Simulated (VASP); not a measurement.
# Gd (Pm-3m) in VASP: a series of runs

The runs below take Gd through single point, with PBE.

All numbers are computed with VASP 6.6.1; they aren't measurements. Logs are shortened: lines on timing, memory, paths and dates and some standing lists are left out, and cuts for length are marked.

## 1. The cell of the first run

The structure is cubic, space group Pm-3m (No. 221). Conventional cell: a = 3.292 Å, b = 3.292 Å, c = 3.292 Å, α = 90.00°, β = 90.00°, γ = 90.00°. Gd (site symmetry m-3m) has 6 Gd at 3.29 Å within 4.3 Å.

This isn't the form of Gd at room conditions, which is hcp.

## 2. Single point, PBE, collinear spin, ferromagnetic start (35.69 Å³/atom)

The input, INCAR:

```
SYSTEM = Gd
PREC = Accurate ; ENCUT = 600
EDIFF = 1E-6 ; ISMEAR = -1
SIGMA = 0.05 ; LREAL = .False.
LASPH = .True. ; NELM = 200
ALGO = Normal ; ISIF = 2
LWAVE = .False. ; LCHARG = .True.
ISPIN = 2 ; MAGMOM = 7
LORBIT = 11 ; LMAXMIX = 6
GGA = PE ; LELF = .True.
LVHAR = .True. ; NBANDS = 19
GGA_COMPAT = .False.
```

The input, KPOINTS:

```
Automatic mesh
0
Gamma
  10 10 10
  0 0 0
```

The input, POSCAR:

```
Gd
1.0
    3.2924818792      0.0000000000      0.0000000000
    0.0000000000      3.2924818792      0.0000000000
    0.0000000000      0.0000000000      3.2924818792
Gd
1
Direct
    0.0000000000      0.0000000000      0.0000000000
```

Potentials or basis: VASP PAW PBE potentials, release 64 (Gd).

On the command line:

```
cat potpaw_PBE.64/Gd/POTCAR > POTCAR
mpirun -np 1 vasp_std > vasp.out
```

OUTCAR:

```text
SYSTEM = Gd
   PREC = Accurate
   ENCUT = 600
   EDIFF = 1E-6
   ISMEAR = -1
   LREAL = .False.
   LASPH = .True.
   NELM = 200
   ISIF = 2
   ISPIN = 2
   LORBIT = 11
   GGA = PE

 ion  position               nearest neighbor table
   1  0.000  0.000  0.000-

  LATTYP: Found a simple cubic cell.
 ALAT       =     3.2924818792

  Lattice vectors:

 A1 = (   3.2924818792,   0.0000000000,   0.0000000000)
 A2 = (   0.0000000000,   3.2924818792,   0.0000000000)
 A3 = (   0.0000000000,   0.0000000000,   3.2924818792)

Analysis of symmetry for initial positions (statically):
=====================================================================
 Subroutine PRICEL returns:
 Original cell was already a primitive cell.

 Routine SETGRP: Setting up the symmetry group for a
 simple cubic supercell.

 Subroutine GETGRP returns: Found 48 space group operations
 (whereof 48 operations were pure point group operations)
 out of a pool of 48 trial point group operations.

The static configuration has the point symmetry O_h .

Analysis of symmetry for dynamics (positions and initial velocities):
=====================================================================
 Subroutine PRICEL returns:
 Original cell was already a primitive cell.

 Routine SETGRP: Setting up the symmetry group for a
 simple cubic supercell.

 Subroutine GETGRP returns: Found 48 space group operations
 (whereof 48 operations were pure point group operations)
 out of a pool of 48 trial point group operations.

The dynamic configuration has the point symmetry O_h .

Analysis of structural, dynamic, and magnetic symmetry:
=====================================================================
 Subroutine PRICEL returns:
 Original cell was already a primitive cell.

 Routine SETGRP: Setting up the symmetry group for a
 simple cubic supercell.

 Subroutine GETGRP returns: Found 48 space group operations
 (whereof 48 operations were pure point group operations)
 out of a pool of 48 trial point group operations.

The overall configuration has the point symmetry O_h .

 Subroutine INISYM returns: Found 48 space group operations
 (whereof 48 operations are pure point group operations),
 and found     1 'primitive' translations

----------------------------------------------------------------------------------------

                                     Primitive cell

  volume of cell :      35.6919

  direct lattice vectors                    reciprocal lattice vectors
     3.292481879  0.000000000  0.000000000     0.303722249  0.000000000  0.000000000
     0.000000000  3.292481879  0.000000000     0.000000000  0.303722249  0.000000000
     0.000000000  0.000000000  3.292481879     0.000000000  0.000000000  0.303722249

  length of vectors
     3.292481879  3.292481879  3.292481879     0.303722249  0.303722249  0.303722249

  position of ions in fractional coordinates (direct lattice)
     0.000000000  0.000000000  0.000000000

  ion indices of the primitive-cell ions
   primitive index   ion index
                 1           1

----------------------------------------------------------------------------------------

 KPOINTS: Automatic mesh

Automatic generation of k-mesh.
 Grid dimensions read from file:
 generate k-points for:   10   10   10

 Generating k-lattice:

  Cartesian coordinates                     Fractional coordinates (reciprocal lattice)
     0.030372225  0.000000000  0.000000000     0.100000000  0.000000000  0.000000000
     0.000000000  0.030372225  0.000000000     0.000000000  0.100000000  0.000000000
     0.000000000  0.000000000  0.030372225     0.000000000  0.000000000  0.100000000

  Length of vectors
     0.030372225  0.030372225  0.030372225

  Shift w.r.t. Gamma in fractional coordinates (k-lattice)
     0.000000000  0.000000000  0.000000000

 Subroutine IBZKPT returns following result:
 ===========================================

 Found     56 irreducible k-points:

 Following reciprocal coordinates:
            Coordinates               Weight
  0.000000  0.000000  0.000000      1.000000
  0.100000  0.000000  0.000000      6.000000
  0.200000  0.000000  0.000000      6.000000
  0.300000  0.000000  0.000000      6.000000
  0.400000  0.000000  0.000000      6.000000
  0.500000  0.000000  0.000000      3.000000
[... 16 lines left out ...]
  0.200000  0.100000  0.100000     24.000000
  0.300000  0.100000  0.100000     24.000000
 [... further k-points ...]
   k-points           NKPTS =     56   k-points in BZ     NKDIM =     56   number of bands    NBANDS=     19
   number of dos      NEDOS =    301   number of ions     NIONS =      1
   total plane-waves  NPLWV =  21952
   dimension x,y,z NGX =    28 NGY =   28 NGZ =   28
   dimension x,y,z NGXF=    56 NGYF=   56 NGZF=   56
   ions per type =               1
   NGX,Y,Z   is equivalent  to a cutoff of  14.14, 14.14, 14.14 a.u.
   NGXF,Y,Z  is equivalent  to a cutoff of  28.28, 28.28, 28.28 a.u.
 SYSTEM =  Gd
   PREC   = accura    normal or accurate (medium, high low for compatibility)
   ISTART =      0    job   : 0-new  1-cont  2-samecut
   ICHARG =      2    charge: 1-file 2-atom 10-const
   ISPIN  =      2    spin polarized calculation?
   LNONCOLLINEAR =      F non collinear calculations
   LSORBIT =      F    spin-orbit coupling
   LASPH  =      T    aspherical Exc in radial PAW
   ENCUT  =  600.0 eV  44.10 Ry    6.64 a.u.   6.58  6.58  6.58*2*pi/ulx,y,z
   NELM   =    200;   NELMIN=  2; NELMDL= -5     # of ELM steps
   EDIFF  = 0.1E-05   stopping-criterion for ELM
   LREAL  =      F    real-space projection
[... 7 lines left out ...]
   TEBEG  =    0.0;   TEEND  =   0.0 temperature during run
   PSTRESS=    0.0 pullay stress
   NELECT =      18.0000    total number of electrons
   NUPDOWN=      -1.0000    fix difference up-down
   EMIN   =  10.00;   EMAX   =-10.00  energy-range for DOS
   EFERMI =   0.00;   METHOD = LEGACY
   ISMEAR =    -1;   SIGMA  =   0.05  broadening in eV -4-tet -1-fermi 0-gaus
   EFERMI_NEDOS =   21; number of points for ismear=-14 and -15
   IALGO  =     38    algorithm
   IMIX   =      4    mixing-type and parameters
     AMIX     =   0.40;   BMIX     =  1.00
     AMIX_MAG =   1.60;   BMIX_MAG =  1.00
  volume/ion in A,a.u.               =      35.69       240.86
  Fermi-wavevector in a.u.,A,eV,Ry     =   1.303094  2.462490 23.103412  1.698053
  Thomas-Fermi vector in A             =   2.434118
   LORBIT       =     11    0 simple, 1 ext, 2 COOP (PROOUT), +10 PAW based schemes
   GGA     = PE    functional components
   LHFCALC =     F    Hartree Fock is set to
   AEXX    =    0.0000 exact exchange contribution
   IVDW    =     0    specifies the selected vdW correction
   LEPSILON=     F    determine dielectric tensor
   LRPA    =     F    only Hartree local field effects (RPA)
 spin polarized calculation
  energy-cutoff  :      600.00
  volume of cell :       35.69
 maximum number of plane-waves:      1215
 NGX is ok and might be reduce to    28
   NGX = 13   NGY = 13   NGZ = 13

 number of electron      17.9999990 magnetization       7.8815332

 Free energy of the ion-electron system (eV)
  ---------------------------------------------------
  ext. energy  EPLUGINS =         0.00000000
  ---------------------------------------------------
  free energy    TOTEN  =       -11.10843637 eV

  energy without entropy =      -11.09304143  energy(sigma->0) =      -11.10073890

 E-fermi :   2.4872     XC(G=0):  -9.5697

 val. band max:        2.4613620746   @ k =   0.5000   0.5000   0.5000
 cond. band min:       2.5022640602   @ k =   0.5000   0.1000   0.0000
 fundamental gap:      0.0409019856
 Fermi energy:         2.4871963116

 spin component 1

 k-point     1 :       0.0000    0.0000    0.0000
  band No.  band energies     occupation
      1     -43.0460      1.00000
      2     -20.0392      1.00000
      3     -20.0392      1.00000
      4     -20.0392      1.00000
      5      -2.5656      1.00000
      6      -2.5656      1.00000
[... 11 lines left out ...]
     18      12.8684      0.00000
     19      12.8684      0.00000

 k-point     2 :       0.1000    0.0000    0.0000
  band No.  band energies     occupation
      1     -43.0399      1.00000
      2     -20.1261      1.00000
      3     -20.0320      1.00000
      4     -20.0320      1.00000
      5      -2.5714      1.00000
      6      -2.5612      1.00000
[... 476 lines left out ...]
 k-point    24 :       0.3000    0.1000    0.1000
  band No.  band energies     occupation
      1     -42.9920      1.00000
      2     -20.5892      1.00000
      3     -20.0701      1.00000
      4     -20.0622      1.00000
      5      -2.6045      1.00000
      6      -2.5938      1.00000
[... 11 lines left out ...]
     18      10.3651      0.00000
     19      14.2545      0.00000

 [... further k-points ...]

 spin component 2

 k-point     1 :       0.0000    0.0000    0.0000
  band No.  band energies     occupation
      1     -39.7248      1.00000
      2     -17.5280      1.00000
      3     -17.5280      1.00000
      4     -17.5280      1.00000
      5      -1.2959      1.00000
      6       2.8434      0.00081
[... 11 lines left out ...]
     18      13.7715      0.00000
     19      13.7715      0.00000

 k-point     2 :       0.1000    0.0000    0.0000
  band No.  band energies     occupation
      1     -39.7176      1.00000
      2     -17.6274      1.00000
      3     -17.5194      1.00000
      4     -17.5194      1.00000
      5      -1.0824      1.00000
      6       2.7812      0.00279
[... 476 lines left out ...]
 k-point    24 :       0.3000    0.1000    0.1000
  band No.  band energies     occupation
      1     -39.6614      1.00000
      2     -18.1497      1.00000
      3     -17.5601      1.00000
      4     -17.5493      1.00000
      5       0.6543      1.00000
      6       2.7349      0.00700
[... 11 lines left out ...]
     18      11.5999      0.00000
     19      15.3288      0.00000

 [... further k-points ...]
[... 5 lines left out ...]
  --------------------------------------------------------------------------------------
  -------------------------------------------------------------------------------------
  Total       -0.1702407     -0.1702407     -0.1702407      0.0000000      0.0000000      0.0000000
  in kB       -7.6419438     -7.6419438     -7.6419438      0.0000000      0.0000000      0.0000000
  external PRESSURE =      -7.6419438 kB  Pullay stress =       0.0000000 kB

 VOLUME and BASIS-vectors are now :
 -----------------------------------------------------------------------------
  energy-cutoff  :      600.00
  volume of cell :       35.69
      direct lattice vectors                 reciprocal lattice vectors
     3.292481879  0.000000000  0.000000000     0.303722249  0.000000000  0.000000000
     0.000000000  3.292481879  0.000000000     0.000000000  0.303722249  0.000000000
     0.000000000  0.000000000  3.292481879     0.000000000  0.000000000  0.303722249

 POSITION                                       TOTAL-FORCE (eV/Angst)
 -----------------------------------------------------------------------------------
      0.00000      0.00000      0.00000         0.000000      0.000000      0.000000
 -----------------------------------------------------------------------------------
    total drift:                               -0.000000     -0.000000     -0.000000

  FREE ENERGIE OF THE ION-ELECTRON SYSTEM (eV)
  ---------------------------------------------------
  free  energy   TOTEN  =       -11.1084363685 eV

  energy  without entropy=      -11.0930414304  energy(sigma->0) =      -11.10073890

 total charge

# of ion       s       p       d       f       tot
--------------------------------------------------
    1        2.071   5.544   0.651   6.984  15.250

 magnetization (x)

# of ion       s       p       d       f       tot
--------------------------------------------------
    1        0.023  -0.070   0.377   6.813   7.144
```

Run time: 4 min. Hardware: 1 thread of Oxide Virtual Turin-like, shared host; peak memory 0.19 GiB.

Results:

```yaml
Free_energy: -11.1084 eV
Pressure: -0.8 GPa
Net_moment: 7.88 μB per cell
Site_moments: Gd +7.14 μB
Valence_electrons_inside_the_program's_atomic_spheres: Gd 15.25
```

Levels at points of the mesh, in eV from the Fermi level:
Spin up:
| k point | band 10 | band 11 | band 12 | band 13 | band 14 | band 15 | band 16 | band 17 |
| --- | --- | --- | --- | --- | --- | --- | --- | --- |
| (0.00, 0.00, 0.00) | -5.00 | -4.95 | -4.72 | -1.29 | -1.29 | 5.31 | 5.31 | 5.31 |
| (0.50, 0.00, 0.00) | -4.93 | -4.93 | -2.25 | -0.59 | 0.27 | 2.50 | 2.50 | 5.61 |
| (0.50, 0.50, 0.00) | -4.94 | -4.92 | -2.20 | -0.48 | 3.09 | 3.09 | 3.80 | 3.80 |
| (0.50, 0.50, 0.50) | -4.96 | -4.96 | -1.00 | -1.00 | -1.00 | 5.74 | 7.21 | 7.21 |
Spin down:
```csv
k point,band 1,band 2,band 3,band 4,band 5,band 6,band 7,band 8,band 9,band 10
"(0.00, 0.00, 0.00)",-42.21,-20.02,-20.02,-20.02,-3.78,0.36,0.36,0.38,0.38,0.38
"(0.50, 0.00, 0.00)",-42.14,-20.97,-19.92,-19.92,-0.91,0.07,0.23,0.42,0.42,0.46
"(0.50, 0.50, 0.00)",-42.06,-20.83,-20.83,-19.84,-1.46,0.24,0.24,0.39,0.43,0.43
"(0.50, 0.50, 0.50)",-41.99,-20.70,-20.70,-20.70,-0.03,-0.03,-0.03,0.16,0.39,0.39
```

Caveat: spin-orbit coupling is left out, which moves the levels of the heavy elements; semilocal functionals describe open f shells poorly, which spoils levels, moments and volumes.

## 3. Single point, PBE, collinear spin, ferromagnetic start (36.73 Å³/atom)

This run uses another cell than the first one, of 36.73 Å³/atom.

The input, INCAR:

```
SYSTEM = Gd
  PREC = Accurate
  ENCUT = 600
  EDIFF = 1E-6
  ISMEAR = -1
  SIGMA = 0.05
  LREAL = .False.
  LASPH = .True.
  NELM = 200
  ALGO = Normal
  ISIF = 2
  LWAVE = .False.
  LCHARG = .False.
  ISPIN = 2
  MAGMOM = 7
  LORBIT = 11
  LMAXMIX = 6
  GGA = PE
  NBANDS = 19
  GGA_COMPAT = .False.
```

The input, KPOINTS:

```
regular mesh
0
Gamma
  10 10 10
  0 0 0
```

The input, POSCAR:

```
Gd
1.0
    3.3241423010      0.0000000000      0.0000000000
    0.0000000000      3.3241423010      0.0000000000
    0.0000000000      0.0000000000      3.3241423010
Gd
1
Direct
    0.0000000000      0.0000000000      0.0000000000
```

Potentials or basis: VASP PAW PBE potentials, release 64 (Gd).

On the command line:

```
cat potpaw_PBE.64/Gd/POTCAR > POTCAR
mpirun -np 1 vasp_std > vasp.out
```

It took 3.8 min on 1 thread of Oxide Virtual Turin-like, shared host; peak memory 0.2 GiB.

Results (log left out):

```
Free energy                                           : -11.1022 eV
Pressure                                              : -1.4 GPa
Net moment                                            : 7.88 μB per cell
Site moments                                          : Gd +7.13 μB
Valence electrons inside the program's atomic spheres : Gd 15.24
```

Levels at points of the mesh, in eV from the Fermi level:
Spin up:
| k point | band 11 | band 12 | band 13 | band 14 | band 15 | band 16 |
| --- | --- | --- | --- | --- | --- | --- |
| (0.00, 0.00, 0.00) | -4.97 | -4.67 | -1.24 | -1.24 | 5.16 | 5.16 |
| (0.50, 0.00, 0.00) | -4.95 | -2.24 | -0.55 | 0.21 | 2.46 | 2.46 |
| (0.50, 0.50, 0.00) | -4.94 | -2.10 | -0.49 | 3.02 | 3.02 | 3.65 |
| (0.50, 0.50, 0.50) | -4.98 | -0.93 | -0.93 | -0.93 | 5.71 | 6.98 |
Spin down:
| k point | band 1 | band 2 | band 3 | band 4 | band 5 | band 6 | band 7 | band 8 | band 9 | band 10 |
| --- | --- | --- | --- | --- | --- | --- | --- | --- | --- | --- |
| (0.00, 0.00, 0.00) | -42.23 | -20.07 | -20.07 | -20.07 | -3.75 | 0.36 | 0.36 | 0.36 | 0.40 | 0.40 |
| (0.50, 0.00, 0.00) | -42.17 | -20.95 | -19.99 | -19.99 | -0.92 | 0.07 | 0.22 | 0.40 | 0.40 | 0.43 |
| (0.50, 0.50, 0.00) | -42.10 | -20.82 | -20.82 | -19.91 | -1.36 | 0.23 | 0.23 | 0.36 | 0.41 | 0.41 |
| (0.50, 0.50, 0.50) | -42.04 | -20.70 | -20.70 | -20.70 | 0.03 | 0.03 | 0.03 | 0.15 | 0.37 | 0.37 |

Caveat: spin-orbit coupling is left out, which moves the levels of the heavy elements; semilocal functionals describe open f shells poorly, which spoils levels, moments and volumes.
